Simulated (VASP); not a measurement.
# Al32P31F (a cell with a defect) in VASP: single point with PBEsol

Aim: the single point of Al32P31F (a cell with a defect) with PBEsol.

Everything below comes from runs of VASP 6.6.1. Logs are shortened: lines on timing, memory, paths and dates and some standing lists are left out, and cuts for length are marked.

### Step 1. The cell of the first run

The cell holds a defect, 64 atoms: a = 10.940 Å, b = 10.940 Å, c = 10.940 Å, α = 90.00°, β = 90.00°, γ = 90.00°.

### Step 2. Single point, PBEsol

INCAR

```
SYSTEM = Al32P31F
PREC = Accurate ; ENCUT = 520
EDIFF = 1E-6 ; ISMEAR = -1
SIGMA = 0.05 ; LREAL = Auto
LASPH = .True. ; NELM = 120
ALGO = Normal ; ISIF = 2
LWAVE = .False. ; LCHARG = .True.
GGA = PS ; LELF = .True.
LVHAR = .True. ; NBANDS = 167
GGA_COMPAT = .False.
```

KPOINTS

```
Automatic mesh
0
Gamma
  1 1 1
  0 0 0
```

POSCAR

```
Al32P31F
1.0
   10.9400000000      0.0000000000      0.0000000000
    0.0000000000     10.9400000000      0.0000000000
    0.0000000000      0.0000000000     10.9400000000
Al P F
32 31 1
Direct
    0.0005520000      0.0013760000      0.0013260000
    0.9996130000      0.0011890000      0.4998510000
    0.9996500000      0.4998850000      0.0011380000
    0.0066920000      0.4970580000      0.4969810000
    0.5039560000      0.9980920000      0.9980090000
    0.5065280000      0.9967230000      0.4999050000
    0.5064990000      0.5000320000      0.9965900000
    0.4837560000      0.5053840000      0.5052420000
    0.2537160000      0.2498030000      0.0008510000
    0.2521740000      0.2460410000      0.4987820000
    0.2529470000      0.7516490000      0.0038120000
    0.2471470000      0.7521390000      0.4978740000
    0.7496550000      0.2561020000      0.9947800000
    0.7514400000      0.2535910000      0.5022320000
    0.7511780000      0.7493450000      0.9972580000
    0.7588990000      0.7241020000      0.5279470000
    0.2537000000      0.0009340000      0.2497280000
    0.2529120000      0.0039120000      0.7515680000
    0.2521530000      0.4988290000      0.2459360000
    0.2471480000      0.4980250000      0.7520150000
    0.7496250000      0.9948680000      0.2559900000
    0.7511590000      0.9973910000      0.7492730000
    0.7513860000      0.5023190000      0.2535070000
    0.7590580000      0.5280220000      0.7239820000
    0.0001680000      0.2493210000      0.2492690000
    0.9998110000      0.2496530000      0.7510340000
    0.9997560000      0.7511140000      0.2495930000
    0.0064290000      0.7536380000      0.7536120000
    0.5039660000      0.2533210000      0.2532400000
    0.5063710000      0.2542130000      0.7508670000
    0.5064090000      0.7509710000      0.2540820000
    0.4863970000      0.7435090000      0.7433130000
    0.1275360000      0.1254960000      0.1254050000
    0.1255530000      0.1253320000      0.6253040000
    0.1255550000      0.6254110000      0.1252470000
    0.1268090000      0.6255030000      0.6253470000
    0.6282140000      0.1259270000      0.1257850000
    0.6277470000      0.1255550000      0.6255340000
    0.6277460000      0.6256360000      0.1254460000
    0.3811540000      0.3755680000      0.1231710000
    0.3718670000      0.3715160000      0.6278570000
    0.3810740000      0.8753630000      0.1274710000
    0.3728530000      0.8779610000      0.6221030000
    0.8738200000      0.3757030000      0.1265650000
    0.8802370000      0.3770860000      0.6241450000
    0.8739590000      0.8755630000      0.1244160000
    0.8801200000      0.8747240000      0.6272020000
    0.3811500000      0.1232760000      0.3754660000
    0.3810910000      0.1275440000      0.8752530000
    0.3718980000      0.6279950000      0.3713840000
    0.3728440000      0.6222750000      0.8778560000
    0.8737960000      0.1265920000      0.3756210000
    0.8739910000      0.1245000000      0.8755010000
    0.8801300000      0.6241960000      0.3770810000
    0.8802030000      0.6272320000      0.8747220000
    0.1304190000      0.3719910000      0.3719050000
    0.1244940000      0.3729950000      0.8780810000
    0.1244290000      0.8781840000      0.3728780000
    0.1306950000      0.8786970000      0.8786310000
    0.6232810000      0.3854670000      0.3854140000
    0.6352090000      0.3906850000      0.8603340000
    0.6351840000      0.8604860000      0.3905390000
    0.6223760000      0.8660570000      0.8659540000
    0.5157420000      0.6236810000      0.6236070000
```

Potentials or basis: VASP PAW PBE potentials, release 64 (Al, P, F).

Launch:

```
$ cat potpaw_PBE.64/Al/POTCAR potpaw_PBE.64/P/POTCAR potpaw_PBE.64/F/POTCAR > POTCAR
$ mpirun -np 1 vasp_gam > vasp.out
```

OUTCAR:

```text
SYSTEM = Al32P31F
   PREC = Accurate
   ENCUT = 520
   EDIFF = 1E-6
   ISMEAR = -1
   LREAL = Auto
   LASPH = .True.
   NELM = 120
   ISIF = 2
   GGA = PS

 ion  position               nearest neighbor table
   1  0.001  0.001  0.001-  33 2.37  46 2.37  53 2.37  59 2.37
   2  1.000  0.001  0.500-  47 2.36  58 2.37  52 2.37  34 2.37
   3  1.000  0.500  0.001-  55 2.36  57 2.37  44 2.37  35 2.37
   4  0.007  0.497  0.497-  45 2.36  54 2.36  56 2.36  36 2.38
   5  0.504  0.998  0.998-  49 2.37  42 2.37  37 2.40  63 2.42
   6  0.507  0.997  0.500-  43 2.37  62 2.37  38 2.37  48 2.38
[... 55 lines left out ...]
  62  0.635  0.860  0.391-   6 2.37  31 2.38  21 2.43  16 2.51
  63  0.622  0.866  0.866-  22 2.38  15 2.38  32 2.41   5 2.42
  64  0.516  0.624  0.624-   8 1.86  32 1.88

  LATTYP: Found a simple cubic cell.
 ALAT       =    10.9400000000

  Lattice vectors:

 A1 = (  10.9400000000,   0.0000000000,   0.0000000000)
 A2 = (   0.0000000000,  10.9400000000,   0.0000000000)
 A3 = (   0.0000000000,   0.0000000000,  10.9400000000)

Analysis of symmetry for initial positions (statically):
=====================================================================
 Subroutine PRICEL returns:
 Original cell was already a primitive cell.

 Routine SETGRP: Setting up the symmetry group for a
 simple cubic supercell.

 Subroutine GETGRP returns: Found  1 space group operations
 (whereof  1 operations were pure point group operations)
 out of a pool of 48 trial point group operations.

The static configuration has the point symmetry C_1 .

Analysis of symmetry for dynamics (positions and initial velocities):
=====================================================================
 Subroutine PRICEL returns:
 Original cell was already a primitive cell.

 Routine SETGRP: Setting up the symmetry group for a
 simple cubic supercell.

 Subroutine GETGRP returns: Found  1 space group operations
 (whereof  1 operations were pure point group operations)
 out of a pool of 48 trial point group operations.

The dynamic configuration has the point symmetry C_1 .

 Subroutine INISYM returns: Found  1 space group operations
 (whereof  1 operations are pure point group operations),
 and found     1 'primitive' translations

----------------------------------------------------------------------------------------

                                     Primitive cell

  volume of cell :    1309.3386

  direct lattice vectors                    reciprocal lattice vectors
    10.940000000  0.000000000  0.000000000     0.091407678  0.000000000  0.000000000
     0.000000000 10.940000000  0.000000000     0.000000000  0.091407678  0.000000000
     0.000000000  0.000000000 10.940000000     0.000000000  0.000000000  0.091407678

  length of vectors
    10.940000000 10.940000000 10.940000000     0.091407678  0.091407678  0.091407678

  position of ions in fractional coordinates (direct lattice)
     0.000552000  0.001376000  0.001326000
     0.999613000  0.001189000  0.499851000
     0.999650000  0.499885000  0.001138000
     0.006692000  0.497058000  0.496981000
     0.503956000  0.998092000  0.998009000
     0.506528000  0.996723000  0.499905000
[... 56 lines left out ...]
     0.622376000  0.866057000  0.865954000
     0.515742000  0.623681000  0.623607000

  ion indices of the primitive-cell ions
   primitive index   ion index
                 1           1
                 2           2
                 3           3
                 4           4
                 5           5
                 6           6
[... 56 lines left out ...]
                63          63
                64          64

----------------------------------------------------------------------------------------

 KPOINTS: Automatic mesh

Automatic generation of k-mesh.
 Grid dimensions read from file:
 generate k-points for:    1    1    1

 Generating k-lattice:

  Cartesian coordinates                     Fractional coordinates (reciprocal lattice)
     0.091407678  0.000000000  0.000000000     1.000000000  0.000000000  0.000000000
     0.000000000  0.091407678  0.000000000     0.000000000  1.000000000  0.000000000
     0.000000000  0.000000000  0.091407678     0.000000000  0.000000000  1.000000000

  Length of vectors
     0.091407678  0.091407678  0.091407678

  Shift w.r.t. Gamma in fractional coordinates (k-lattice)
     0.000000000  0.000000000  0.000000000

 Subroutine IBZKPT returns following result:
 ===========================================

 Found      1 irreducible k-points:

 Following reciprocal coordinates:
            Coordinates               Weight
  0.000000  0.000000  0.000000      1.000000
   k-points           NKPTS =      1   k-points in BZ     NKDIM =      1   number of bands    NBANDS=    167
   number of dos      NEDOS =    301   number of ions     NIONS =     64
   total plane-waves  NPLWV = 592704
   dimension x,y,z NGX =    84 NGY =   84 NGZ =   84
   dimension x,y,z NGXF=   168 NGYF=  168 NGZF=  168
   ions per type =              32  31   1
   NGX,Y,Z   is equivalent  to a cutoff of  12.76, 12.76, 12.76 a.u.
   NGXF,Y,Z  is equivalent  to a cutoff of  25.53, 25.53, 25.53 a.u.
 SYSTEM =  Al32P31F
   PREC   = accura    normal or accurate (medium, high low for compatibility)
   ISTART =      0    job   : 0-new  1-cont  2-samecut
   ICHARG =      2    charge: 1-file 2-atom 10-const
   ISPIN  =      1    spin polarized calculation?
   LNONCOLLINEAR =      F non collinear calculations
   LSORBIT =      F    spin-orbit coupling
   LASPH  =      T    aspherical Exc in radial PAW
   ENCUT  =  520.0 eV  38.22 Ry    6.18 a.u.  20.34 20.34 20.34*2*pi/ulx,y,z
   NELM   =    120;   NELMIN=  2; NELMDL= -5     # of ELM steps
   EDIFF  = 0.1E-05   stopping-criterion for ELM
   LREAL  =      T    real-space projection
   EDIFFG = 0.1E-04   stopping-criterion for IOM
   NSW    =      0    number of steps for IOM
   IBRION =     -1    ionic relax: 0-MD 1-quasi-New 2-CG
   NFREE  =      0    steps in history (QN), initial steepest desc. (CG)
   ISIF   =      2    stress and relaxation
   ISYM   =      2    0-nonsym 1-usesym 2-fastsym
   POTIM  = 0.5000    time-step for ionic-motion
   TEBEG  =    0.0;   TEEND  =   0.0 temperature during run
   PSTRESS=    0.0 pullay stress
   NELECT =     258.0000    total number of electrons
   NUPDOWN=      -1.0000    fix difference up-down
   EMIN   =  10.00;   EMAX   =-10.00  energy-range for DOS
   EFERMI =   0.00;   METHOD = LEGACY
   ISMEAR =    -1;   SIGMA  =   0.05  broadening in eV -4-tet -1-fermi 0-gaus
   EFERMI_NEDOS =   21; number of points for ismear=-14 and -15
   IALGO  =     38    algorithm
   IMIX   =      4    mixing-type and parameters
     AMIX     =   0.40;   BMIX     =  1.00
     AMIX_MAG =   1.60;   BMIX_MAG =  1.00
  volume/ion in A,a.u.               =      20.46       138.06
  Fermi-wavevector in a.u.,A,eV,Ry     =   0.952644  1.800237 12.347709  0.907531
  Thomas-Fermi vector in A             =   2.081226
   LORBIT       =      0    0 simple, 1 ext, 2 COOP (PROOUT), +10 PAW based schemes
   GGA     = PS    functional components
   LHFCALC =     F    Hartree Fock is set to
   AEXX    =    0.0000 exact exchange contribution
   IVDW    =     0    specifies the selected vdW correction
   LEPSILON=     F    determine dielectric tensor
   LRPA    =     F    only Hartree local field effects (RPA)
 non-spin polarized calculation
  energy-cutoff  :      520.00
  volume of cell :     1309.34
 maximum number of plane-waves:     17637
 NGX is ok and might be reduce to    84
   NGX = 41   NGY = 41   NGZ = 41

 number of electron     258.0000003 magnetization

 Free energy of the ion-electron system (eV)
  ---------------------------------------------------
  ext. energy  EPLUGINS =         0.00000000
  ---------------------------------------------------
  free energy    TOTEN  =      -346.31689729 eV

  energy without entropy =     -346.31689175  energy(sigma->0) =     -346.31689452

 E-fermi :   5.1816     XC(G=0):  -9.3090

 val. band max:        4.5169653716   @ k =   0.0000   0.0000   0.0000
 cond. band min:       5.8520405971   @ k =   0.0000   0.0000   0.0000
 fundamental gap:      1.3350752254
 Fermi energy:         5.1815934809

 k-point     1 :       0.0000    0.0000    0.0000
  band No.  band energies     occupation
      1     -20.6322      2.00000
      2      -6.9995      2.00000
      3      -6.1991      2.00000
      4      -6.1638      2.00000
      5      -6.1605      2.00000
      6      -6.1300      2.00000
[... 133 lines left out ...]
    140       7.1666      0.00000
    141       7.1753      0.00000
 [bands above 141 left out]

------------------------ aborting loop because EDIFF is reached ----------------------------------------

  FORCE on cell =-STRESS in cart. coord.  units (eV):
  Direction    XX          YY          ZZ          XY          YZ          ZX
  --------------------------------------------------------------------------------------
  -------------------------------------------------------------------------------------
  Total        3.4456655     -5.4488585     -5.4587059      0.1155231      1.0689323      0.1182366
  in kB        4.2163022     -6.6675173     -6.6795670      0.1413603      1.3080032      0.1446807
  external PRESSURE =      -3.0435940 kB  Pullay stress =       0.0000000 kB

 VOLUME and BASIS-vectors are now :
 -----------------------------------------------------------------------------
  energy-cutoff  :      520.00
  volume of cell :     1309.34
      direct lattice vectors                 reciprocal lattice vectors
    10.940000000  0.000000000  0.000000000     0.091407678  0.000000000  0.000000000
     0.000000000 10.940000000  0.000000000     0.000000000  0.091407678  0.000000000
     0.000000000  0.000000000 10.940000000     0.000000000  0.000000000  0.091407678

 POSITION                                       TOTAL-FORCE (eV/Angst)
 -----------------------------------------------------------------------------------
      0.00604      0.01505      0.01451         0.012913      0.004560      0.003730
     10.93577      0.01301      5.46837         0.016485      0.011170     -0.038039
     10.93617      5.46874      0.01245         0.019280     -0.038908      0.014534
      0.07321      5.43781      5.43697         0.011623      0.014611      0.013342
      5.51328     10.91913     10.91822        -0.001509      0.014056      0.012179
      5.54142     10.90415      5.46896         0.001057      0.020174      0.016264
[... 56 lines left out ...]
      6.80879      9.47466      9.47354         0.012846     -0.019364     -0.018526
      5.64222      6.82307      6.82226        -0.040451      0.048551      0.048713
 -----------------------------------------------------------------------------------
    total drift:                                0.015163      0.008056      0.004869

  FREE ENERGIE OF THE ION-ELECTRON SYSTEM (eV)
  ---------------------------------------------------
  free  energy   TOTEN  =      -346.3168972872 eV

  energy  without entropy=     -346.3168917492  energy(sigma->0) =     -346.31689452
```

Run time: 8.5 min. Hardware: 1 thread of Intel Xeon 8481C, shared host; peak memory 1.1 GiB.

What came out:

```
Free energy            : -346.3169 eV
Pressure               : -0.3 GPa
Largest force          : 0.214 eV/Å
Band gap on the k mesh : 1.33 eV
```

Forces in eV/Å, atoms in the order of the input:
```
Al   0.013  0.005  0.004
Al   0.016  0.011 -0.038
Al   0.019 -0.039  0.015
Al   0.012  0.015  0.013
Al  -0.002  0.014  0.012
Al   0.001  0.020  0.016
Al   0.004  0.015  0.019
Al   0.057 -0.023 -0.019
Al   0.017  0.010  0.008
Al   0.037  0.025 -0.029
Al   0.028  0.001 -0.007
Al   0.012  0.013  0.013
Al   0.011  0.007  0.016
Al   0.005 -0.012  0.003
Al  -0.004  0.008  0.049
Al  -0.009  0.137 -0.163
Al   0.016  0.009  0.011
Al   0.033 -0.010 -0.001
Al   0.039 -0.024  0.025
Al   0.014  0.016  0.011
Al   0.011  0.018  0.003
Al  -0.001  0.048  0.007
Al   0.007  0.002 -0.012
Al  -0.015 -0.161  0.140
Al   0.017  0.010  0.011
Al   0.011  0.011  0.028
Al   0.008  0.022  0.012
Al   0.030  0.015  0.011
Al   0.007  0.018  0.017
Al   0.008 -0.001 -0.015
Al   0.004 -0.014 -0.001
Al   0.015  0.014  0.023
P   -0.020 -0.008 -0.007
P   -0.061 -0.025  0.029
P   -0.062  0.028 -0.024
P   -0.001 -0.010 -0.006
P    0.001 -0.033 -0.029
P   -0.003 -0.013  0.000
P   -0.002 -0.002 -0.016
P    0.007 -0.022 -0.013
P   -0.025 -0.022  0.025
P    0.009  0.000 -0.001
P   -0.034  0.024  0.008
P   -0.018  0.003 -0.003
P   -0.002  0.030 -0.053
P   -0.017 -0.013 -0.017
P    0.013 -0.062  0.061
P    0.006 -0.014 -0.020
P    0.007  0.000  0.000
P   -0.029  0.021 -0.024
P   -0.029  0.006  0.018
P   -0.015 -0.001  0.002
P   -0.017 -0.017 -0.014
P    0.002 -0.049  0.025
P    0.008  0.061 -0.067
P   -0.003 -0.030 -0.028
P   -0.033 -0.024  0.000
P   -0.031 -0.001 -0.020
P   -0.009  0.014  0.012
P   -0.040 -0.031 -0.034
P    0.002  0.006 -0.024
P    0.001 -0.027  0.008
P    0.013 -0.019 -0.019
F   -0.040  0.049  0.049
```

Stress tensor (GPa, compression positive):
```
 0.42  0.01  0.01
 0.01 -0.67  0.13
 0.01  0.13 -0.67
```

Caveat: the k points lie up to 0.57 Å⁻¹ apart; the PAW data sets were made with another functional, which shifts forces and pressure a little.
